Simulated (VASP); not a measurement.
Write the native input for VASP 6.6.1 that does the following.

```yaml
Task: single point
Functional: PBE
Potentials_or_basis: VASP PAW PBE potentials, release 64 (Ga_d, As)
Cutoff: 500 eV
k_mesh: 8 × 6 × 10
Occupations: gaussian, width 0.01 eV
Spin: no spin polarisation
Dipole_correction: no
Further_INCAR_settings: ALGO = Normal; EDIFF = 1e-06; NBANDS = 26
```

The structure of GaAs lies in POSCAR:

```
GaAs
1.0
    4.1802144461      0.0000000000      0.0000000000
    0.0000000000      5.9117160360      0.0000000000
    0.0000000000      0.0000000000      3.9715527942
Ga As
2 2
Direct
    0.0000000000      0.0000000000      0.0000000000
    0.5000000000      0.5000000000      0.4999881000
    0.5000000000      0.2500000000      0.0000000000
    0.0000000000      0.7500000000      0.4999881000
```

The input as run:

INCAR

```
SYSTEM = GaAs
PREC = Accurate
ENCUT = 500
EDIFF = 1E-6
ISMEAR = 0
SIGMA = 0.01
LREAL = .FALSE.
LASPH = .TRUE.
NELM = 120
ALGO = Normal
ISIF = 2
LWAVE = .FALSE.
LCHARG = .FALSE.
GGA = PE
NBANDS = 26
GGA_COMPAT = .FALSE.
```

KPOINTS

```
regular mesh
0
G
  8 6 10
  0 0 0
```

Potentials or basis: VASP PAW PBE potentials, release 64 (Ga_d, As).

Run with:

```console
$ cat potpaw_PBE.64/Ga_d/POTCAR potpaw_PBE.64/As/POTCAR > POTCAR
$ mpirun -np 1 vasp_std > vasp.out
```

It gave:

```yaml
Pressure: -1.6 GPa
Largest_force: 0.269 eV/Å
Band_gap_on_the_k_mesh: 0.06 eV
```

Caveat: the stress differs along the axes, from -4 to 2 GPa; semilocal functionals underestimate gaps, and a narrow one can read as zero.

It took 6.2 min on 1 thread of Intel Xeon 8259CL, with other jobs on the host, peak memory 0.37 GiB.
